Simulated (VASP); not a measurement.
Here is a VASP 6.6.1 calculation.

INCAR

```
ALGO = Normal ; DIPOL = 0.5 0.5 0.500
EDIFF = 1E-6 ; ENCUT = 400
GGA = PE ; GGA_COMPAT = False
IDIPOL = 3 ; ISIF = 2
ISMEAR = 0 ; IVDW = 12
LASPH = True ; LCHARG = False
LDIPOL = True ; LREAL = False
LWAVE = False ; NBANDS = 20
NELM = 120 ; NELMDL = -8
PREC = Accurate ; SIGMA = 0.02
```

The input KPOINTS:

```
k-points
0
Gamma
  9 9 1
```

File POSCAR:

```
WSe2
1.0
    3.3730000000      0.0000000000      0.0000000000
   -1.6865000000      2.9211036870      0.0000000000
    0.0000000000      0.0000000000     32.0000000000
W Se
1 2
Direct
    0.0000000000      0.0000000000      0.5000000000
    0.3333333333      0.6666666667      0.5499062500
    0.3333333333      0.6666666667      0.4500937500
```

Potentials or basis: VASP PAW PBE potentials, release 64 (W_sv, Se).

Launch:

```console
$ cat potpaw_PBE.64/W_sv/POTCAR potpaw_PBE.64/Se/POTCAR > POTCAR
$ mpirun -np 1 vasp_std > vasp.out
```

(1) What does it give for the dispersion energy per atom?

(2) Predict the largest force.

(3) Predict the band gap on the k mesh.

## Answers

(1) -0.325 eV.

(2) 1.081 eV/Å.

(3) 1.13 eV (least direct gap 1.25 eV).

Caveat: spin-orbit coupling is left out, which moves the levels of the heavy elements.

Cost: the PBE+D3(BJ) single point behind this (3 atoms in its input) took 87 s (wall time) on one MPI rank of Intel Xeon 8481C. The host was shared, so the time is rough.
